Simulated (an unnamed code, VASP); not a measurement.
**Two plane-wave programs on In3GaAs4**

```
In Ga As
1.0
     4.28855    0.00000    0.00000
    -2.14428    3.71400    0.00000
     0.00000    0.00000   14.12806
In Ga As
3 1 4
Cartesian
  0.0000 2.4760 14.1324
  2.1443 1.2380 3.6249
  2.1443 1.2380 10.5120
  0.0000 2.4760 7.0656
  0.0000 2.4760 2.6776
  0.0000 2.4760 9.5706
  2.1443 1.2380 6.3107
  2.1443 1.2380 13.1862
```

Alike in both runs: functional PBE; k mesh 6 × 6 × 2; occupations gaussian, width 0.1 eV; no spin polarisation.

The unnamed code relaxed the structure, and its values are those at the end. VASP's run is a single point on that final structure, the one shown.

|  | VASP | unnamed code |
| --- | --- | --- |
| version | VASP 6.6.1 | unnamed code |
| potentials or method | VASP PAW PBE potentials, release 64 (In_d, Ga_d, As) | scalar-relativistic, plane waves, PAW |
| plane-wave cutoff (eV) | 520 | 420 |
| valence electrons in the cell | 72 | 112 |

The unnamed code gave:

| Property | Result |
| --- | --- |
| gap on the k mesh at the Fermi level (eV) | none |
| pressure (GPa) | 0.1 |
| rms of the force components (eV/Å) | 0.005 |

What did VASP give for the same quantities?

gap on the k mesh at the Fermi level (eV): none; pressure (GPa): 0.1; rms of the force components (eV/Å): 0.004.

A gap of «none» marks a metal or a gap that the smearing closes. VASP's potentials hold 72 valence electrons a cell and the unnamed code's 112, so a difference there can come from the potentials and not from the codes.

Run times:

- unnamed code: 83 s of wall time on 1 thread of an Intel Xeon Platinum 8375C (Ice Lake), started by `dft run input.yaml --threads 1 --pin off --max-ram 2560MiB --backend cpu --events-out ev --progress --plain --runs-dir out`.

Each time is that of a single run on a host shared with other jobs, which can slow it. The unnamed code's time covers its whole relaxation, of 5 steps. The unnamed code was a development build. These times show the scale of the cost.
